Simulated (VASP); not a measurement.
Input of a VASP 6.6.1 run:

INCAR

```
SYSTEM = TmGa3Hg3As2N4
PREC = Accurate
ENCUT = 600
EDIFF = 1E-7
ISMEAR = 0
SIGMA = 0.1
LREAL = .FALSE.
LASPH = .TRUE.
NELM = 200
ALGO = Normal
ISIF = 3
LWAVE = .FALSE.
LCHARG = .FALSE.
GGA = PE
IBRION = 2
NSW = 100
EDIFFG = -0.01
GGA_COMPAT = .FALSE.
NELMIN = 4
LMAXMIX = 6
KPAR = 4
```

Contents of KPOINTS:

```
regular mesh
0
G
  10 4 4
  0 0 0
```

File POSCAR:

```
TmGa3Hg3As2N4
1.0
    3.1535592203      0.0000000000      0.0000000000
    0.0158918389      8.1239546581      0.0000000000
    1.5315756419      0.6239592871      9.6270045144
Tm Ga Hg As N
1 3 3 2 4
Direct
    0.9445885969      0.9642989070      0.0362424464
    0.9322808845      0.3265607188      0.0605792399
    0.0325759604      0.6925633317      0.8551880749
    0.5501559782      0.3320373259      0.8192500084
    0.7547339636      0.2996534116      0.4134324870
    0.3491553953      0.6450843033      0.2291831756
    0.1679150157      0.7898359484      0.5861948417
    0.3054286648      0.9359607453      0.3133296983
    0.6393407029      0.1333758643      0.6401189542
    0.0230506384      0.4543108795      0.8740591281
    0.8522749434      0.4425678640      0.2230172953
    0.4912987417      0.7998680737      0.9393880366
    0.4572005143      0.1838826264      0.0100176135
```

Potentials or basis: VASP PAW PBE potentials, release 64 (Tm_3, Ga_d, Hg, As, N), 4f in core.

Command:

```console
$ cat potpaw_PBE.64/Tm_3/POTCAR potpaw_PBE.64/Ga_d/POTCAR potpaw_PBE.64/Hg/POTCAR potpaw_PBE.64/As/POTCAR potpaw_PBE.64/N/POTCAR > POTCAR
$ mpirun -np 4 vasp_std > vasp.out
```

(1) Predict the space group after relaxing (to 0.1 Å).

(2) Predict the band gap on the k mesh.

(3) What does it give for the relaxed volume?

Results:

(1) Cm (No. 8).

(2) zero (bands 57 and 58 overlap by 1.86 eV).

(3) 19.15 Å³/atom.

Caveat: spin-orbit coupling is left out, which moves the levels of the heavy elements; the 4f electrons are frozen in the core, so they carry no moment and show no levels; the run has no spin polarisation.

Cost: the PBE cell relaxation behind this (13 atoms in its input) took 75 min (wall time) on 4 MPI ranks of Intel Xeon 6975P-C (Granite Rapids). The host was shared, so the time is rough.
